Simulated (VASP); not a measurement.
Crystal: DyMgF.

```xyz
6
Lattice="3.4010 0.0000 0.0000 0.0000 3.7878 0.0000 0.0000 0.0000 8.3336" Properties=species:S:1:pos:R:3 pbc="T T T"
Dy    0.0000    0.0000    5.5634
Dy    1.7005    1.8939    2.7703
Mg    1.7005    0.0000    7.4453
Mg    0.0000    1.8939    0.8883
F     1.7005    1.8939    8.0661
F     0.0000    0.0000    0.2675
```

The cell was generated, and may not be a known phase.

* Program: VASP 6.6.1
* Task: relaxation of cell and atoms
* Functional: PBE
* Potentials or basis: VASP PAW PBE potentials, release 64 (Dy_3, Mg, F), 4f in core
* Cutoff: 600 eV
* k mesh: 5 × 4 × 2
* Occupations: gaussian, width 0.2 eV
* Spin: no spin polarisation

At the start: pressure 22.4 GPa; volume 17.89 Å³/atom.

Problem. How do energy, volume and symmetry change on relaxing?

Solution. Over 23 steps the energy falls by 1049.2 meV/atom and the volume is 21.24 Å³/atom (+18.7 %); space group Pmmn (No. 59, to 0.1 Å) before and after.

Step by step:
```
step  energy change (eV)  largest force (eV/Å)  pressure (GPa)  volume (Å³)
   1              0.0000                6.7373           22.41       107.35
   2             -5.0875                0.7972           -2.86       150.19
   3             -5.0950                0.9166           -2.26       147.59
   4             -5.4850                0.9092           -1.20       142.01
   5             -5.8672                1.3686            1.21       132.73
   6             -5.8895                1.5967            2.95       128.08
   7             -6.0536                0.6553            0.71       129.76
   8             -6.0542                0.6090            0.60       129.85
   9             -6.1252                0.3435           -0.14       130.94
  10             -6.1502                0.1492           -0.80       132.16
  11             -6.1503                0.1462           -0.76       132.07
  12             -6.1664                0.1697           -0.17       130.30
  13             -6.1761                0.2109            0.76       127.76
  14             -6.1887                0.2197            0.61       127.82
  15             -6.2084                0.2344            0.10       127.95
  16             -6.2211                0.2401           -0.01       128.24
  17             -6.2439                0.2483           -0.34       129.06
  18             -6.2456                0.2451           -0.46       129.36
  19             -6.2589                0.2223           -0.26       128.84
  20             -6.2747                0.1719            0.37       127.46
  21             -6.2883                0.0889           -0.04       127.97
  22             -6.2920                0.0262           -0.35       128.43
  23             -6.2951                0.0412           -0.02       127.43
```

Final structure:
```
Dy Mg F
1.0
     3.60317    0.00000    0.00000
     0.00000    3.33912    0.00000
     0.00000    0.00000   10.59115
Dy Mg F
2 2 2
Cartesian
  0.0000 0.0000 6.5393
  1.8016 1.6696 4.0518
  1.8016 0.0000 9.4177
  0.0000 1.6696 1.1735
  1.8016 1.6696 0.1829
  0.0000 0.0000 10.4083
```

Caveat: the k points lie up to 0.47 Å⁻¹ apart in the final cell, too coarse for converged energies and pressures of a metal; the volume moved by over 15 % at a fixed basis, so the end points are rough; the run has no spin polarisation; the relaxation stopped at a loose force limit of 0.08 eV/Å, so its end isn't a converged minimum.

Run time: the PBE cell relaxation behind this (6 atoms in its input) took 7.4 min of wall time on one MPI rank of Intel Xeon 6975P-C (Granite Rapids). The command was `mpirun -np 1 vasp_std > vasp.out`. The host was shared with other jobs.
